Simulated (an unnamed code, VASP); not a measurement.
# Two plane-wave programs on TlCl

The input INCAR:

```
SYSTEM = TlCl
PREC = Accurate ; ENCUT = 500
EDIFF = 1E-6 ; ISMEAR = 0
SIGMA = 0.03 ; LREAL = .False.
LASPH = .True. ; NELM = 120
ALGO = Normal ; ISIF = 2
LWAVE = .False. ; LCHARG = .True.
GGA = PE ; LELF = .True.
LVHAR = .True. ; NBANDS = 17
GGA_COMPAT = .False.
```

The input KPOINTS:

```
Automatic mesh
0
Gamma
  7 7 7
  0 0 0
```

The input POSCAR:

```
TlCl
1.0
    3.8340000000      0.0000000000      0.0000000000
    0.0000000000      3.8340000000      0.0000000000
    0.0000000000      0.0000000000      3.8340000000
Tl Cl
1 1
Direct
    0.0000000000      0.0000000000      0.0000000000
    0.5000000000      0.5000000000      0.5000000000
```

input.yaml

```yaml
crystal:
  lattice:
    - [3.834, 0.0, 0.0]
    - [0.0, 3.834, 0.0]
    - [0.0, 0.0, 3.834]
  atoms:
    - { symbol: Tl, position: [0.0, 0.0, 0.0] }
    - { symbol: Cl, position: [0.5, 0.5, 0.5] }
hamiltonian:
  xc: pbe
  pseudopotentials: { kind: paw }
kpoints:
  mp_grid: { grid: [7, 7, 7] }
scf:
  occupations: { method: gaussian, width: 0.03 }
output:
  forces: true
  stress: true
  eigenvalues: true
  write_density: true
  write_potential: true
  elf: true
  volumetric_format: npy
```

Alike in both runs: task single point; functional PBE; k mesh 7 × 7 × 7; occupations gaussian, width 0.03 eV; no spin polarisation.

|  | VASP | unnamed code |
| --- | --- | --- |
| version | VASP 6.6.1 | unnamed code |
| potentials or method | VASP PAW PBE potentials, release 64 (Tl_d, Cl) | unnamed-code PAW |
| plane-wave cutoff (eV) | 500 | 420 |
| valence electrons in the cell | 20 | 20 |

```csv
,VASP,unnamed code,unnamed code less VASP
gap on the k mesh at the Fermi level (eV),2.54,2.54,-0.005
least direct gap on the mesh (eV),2.54,2.54,-0.005
pressure (GPa),1.2,1.3,+0.07
```

Spin-orbit coupling is off throughout. Noted on the unnamed code's run: odd divisions of the mesh miss points on the zone boundary, where band edges often lie, so the gap on the mesh can be too wide.

Run times:

|  | VASP | unnamed code |
| --- | --- | --- |
| wall time | not given | 1.8 s |
| run on | 1 core | 2 threads |
| processor | Intel Xeon 6975P-C (Granite Rapids) | Intel Xeon at 2.5 GHz (Skylake/Cascade Lake) |
| launch command | `mpirun -np 1 vasp_std > vasp.out` | `dft run input.yaml --threads 2 --pin off --max-ram 5632MiB --backend cpu --events-out ev --progress --plain --runs-dir out` |

Each run was timed once on a host shared with other jobs, which can slow it. A run may also have computed things that aren't shown. The unnamed code was a development build. These times show the scale of the cost.
